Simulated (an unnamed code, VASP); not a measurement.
# In: VASP beside the unnamed code

The input INCAR:

```
PREC = Accurate
ENCUT = 520
EDIFF = 1E-6
ISMEAR = -1
SIGMA = 0.01
LREAL = F
LASPH = T
NELM = 80
ALGO = Normal
ISIF = 2
LWAVE = F
LCHARG = F
GGA = CA
NBANDS = 12
```

Contents of KPOINTS:

```
regular mesh
0
Gamma
  12 12 14
```

The input POSCAR:

```
In
1.0
   -1.6019898026      1.6281983263      2.4755659685
    1.6281983263     -1.6019898026      2.4755659685
    1.5260503434      1.5260503434     -2.4583443292
In
1
Direct
    0.0000000000      0.0000000000      0.0000000000
```

Input for the unnamed code:

```yaml
crystal:
  lattice:
    - [-1.6019898026, 1.6281983263, 2.4755659685]
    - [1.6281983263, -1.6019898026, 2.4755659685]
    - [1.5260503434, 1.5260503434, -2.4583443292]
  atoms:
    - { symbol: In, position: [0.0, 0.0, 0.0] }
hamiltonian:
  xc: lda
  pseudopotentials:
    kind: paw
    paw:
      In: "pseudopotentials/In.paw"
basis:
  ecutwfc: 420
  fft_grid_basis: typed
kpoints:
  mp_grid: { grid: [12, 12, 14], shift: [0, 0, 0] }
magnetization:
  spin_polarized: false
scf:
  occupations: { method: fermi_dirac, width: 0.01 }
  lower_state_search: "off"
output:
  stress: true
```

Alike in both runs: task single point; functional LDA; k mesh 12 × 12 × 14; occupations fermi-dirac, width 0.01 eV; no spin polarisation.

```csv
,VASP,unnamed code
version,VASP 6.6.1,unnamed code
potentials or method,"VASP PAW LDA potentials, release 64 (In_d), cutoff 520 eV","plane waves (420 eV) with PAW, scalar-relativistic"
valence electrons in the cell,13,13
```

The unnamed code gave:

| Property | Result |
| --- | --- |
| pressure (GPa) | -0.1 |
| traceless stress, the component that is largest in VASP (GPa) | 0.29 |

Q: Which values does VASP return?

A: Pressure (GPa): 0.0; traceless stress, the component that is largest in VASP (GPa): 0.27.

LDA's correlation is that of Perdew and Zunger in VASP and of Perdew and Wang (1992) in the unnamed code.

Run times:

|  | VASP | unnamed code |
| --- | --- | --- |
| wall time | not given | 4.6 s |
| run on | 1 core | 2 threads |
| processor | Intel Xeon Platinum 8259CL (Skylake/Cascade Lake) | Arm Neoverse V1 |
| launch command | `mpirun -np 1 vasp_std > vasp.out` | `dft run input.yaml --threads 2 --pin off --max-ram 5120MiB --backend cpu --events-out ev --progress --plain --runs-dir out` |

Each run was timed once on a host shared with other jobs, which can slow it. A time includes anything else that the run computed. The unnamed code was a development build. These times show the scale of the cost.
